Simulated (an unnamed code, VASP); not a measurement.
## SbTe2O in VASP and in the unnamed code

```
Sb Te O
1.0
     3.23579    0.00000    0.00000
     0.00000    3.23579    0.00000
     0.00000    0.00000    8.40953
Sb Te O
1 2 1
Direct
  0.00000 0.00000 0.50000
  0.50000 0.50000 0.17173
  0.50000 0.50000 0.82827
  0.00000 0.00000 0.00000
```

Change from the starting cell: species swapped into the FeNiPt2 type (P4/mmm, No. 123).

Alike in both runs: task relaxation of cell and atoms; functional PBE; k mesh 14 × 14 × 6; occupations gaussian, width 0.1 eV; no spin polarisation.

```csv
,VASP,unnamed code
version,VASP 6.6.1,unnamed code
potentials or method,"VASP PAW PBE potentials, release 64 (Sb, Te, O)","scalar-relativistic, plane waves, PAW"
plane-wave cutoff (eV),600,420
valence electrons in the cell,23,53
```

```tsv
	VASP	unnamed code	unnamed code less VASP
gap on the k mesh at the Fermi level, each at its own relaxed structure (eV)	none	none	-
relaxed volume (Å³/atom)	22.09	22.17	+0.077
relaxed length of the cell vector where the two differ most in proportion (Å)	3.223	3.228	+0.0047
```

A gap of «none» marks a metal or a gap that the smearing closes. VASP's potentials hold 23 valence electrons a cell and the unnamed code's 53, so a difference there can come from the potentials and not from the codes.

Neither program's run includes spin-orbit coupling.

Cost of the runs:

- unnamed code: 52 s of wall time on 1 thread of an AMD EPYC 9R45 (Zen 5), started by `dft run input.yaml --threads 1 --pin off --max-ram 2560MiB --backend cpu --events-out ev --progress --plain --runs-dir out`.

Each time is that of a single run on a host shared with other jobs, which can slow it. The unnamed code's time covers its whole relaxation, of 6 steps. The unnamed code was a development build.
